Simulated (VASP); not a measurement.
Wanted: the native input for a VASP 6.6.1 run.

```
Task                    : single point
Functional              : PBE
Potentials or basis     : VASP PAW PBE potentials, release 64 (Tl_d, Pb_d, Cs_sv)
Cutoff                  : 400 eV
k mesh                  : 5 × 5 × 5
Occupations             : tetrahedron, width 0.1 eV
Spin                    : no spin polarisation
Dipole correction       : no
k mesh for the DOS      : 8 × 8 × 8
Occupations for the DOS : tetrahedron
Further INCAR settings  : ALGO = Normal; EDIFF = 1e-06; NBANDS = 39
```

Crystal: CsTl3Pb.

```
Tl Pb Cs
1.0
     5.81726    0.00000    0.00000
     0.00000    5.81726    0.00000
     0.00000    0.00000    5.81726
Tl Pb Cs
3 1 1
Cartesian
  0.0000 2.9086 2.9086
  2.9086 0.0000 2.9086
  2.9086 2.9086 0.0000
  2.9086 2.9086 2.9086
  0.0000 0.0000 0.0000
```

The input as run:

POSCAR

```
CsTl3Pb
1.0
    5.8172560000      0.0000000000      0.0000000000
    0.0000000000      5.8172560000      0.0000000000
    0.0000000000      0.0000000000      5.8172560000
Tl Pb Cs
3 1 1
Direct
    0.0000000000      0.5000000000      0.5000000000
    0.5000000000      0.0000000000      0.5000000000
    0.5000000000      0.5000000000      0.0000000000
    0.5000000000      0.5000000000      0.5000000000
    0.0000000000      0.0000000000      0.0000000000
```

INCAR.step1

```
PREC = Accurate
ENCUT = 400
EDIFF = 1E-6
ISMEAR = -5
SIGMA = 0.1
LREAL = F
LASPH = T
NELM = 120
ALGO = Normal
ISIF = 2
LWAVE = F
LCHARG = T
GGA = PE
NBANDS = 39
GGA_COMPAT = F
NEDOS = 2001
LORBIT = 11
```

KPOINTS.step1

```
regular mesh
0
Gamma
  5 5 5
```

INCAR.step2

```
PREC = Accurate
ENCUT = 400
EDIFF = 1E-6
ISMEAR = -5
SIGMA = 0.1
LREAL = F
LASPH = T
NELM = 120
ALGO = Normal
ISIF = 2
LWAVE = F
LCHARG = F
GGA = PE
LORBIT = 11
NBANDS = 39
NEDOS = 1001
ICHARG = 11
GGA_COMPAT = F
```

KPOINTS.step2

```
regular mesh
0
Gamma
  8 8 8
```

Potentials or basis: VASP PAW PBE potentials, release 64 (Tl_d, Pb_d, Cs_sv).

Command:

```sh
$ cat potpaw_PBE.64/Tl_d/POTCAR potpaw_PBE.64/Pb_d/POTCAR potpaw_PBE.64/Cs_sv/POTCAR > POTCAR
$ cp INCAR.step1 INCAR
$ cp KPOINTS.step1 KPOINTS
$ mpirun -np 1 vasp_std > vasp.out
$ cp INCAR.step2 INCAR
$ cp KPOINTS.step2 KPOINTS
$ mpirun -np 1 vasp_std > vasp.out
```

It gave:

- Valence electrons inside the program's atomic spheres: Tl 11.26; Pb 12.13; Cs 6.58

Wall time 3.1 min on 1 thread of Intel Xeon 8481C, with other jobs on the host, peak memory 0.33 GiB.
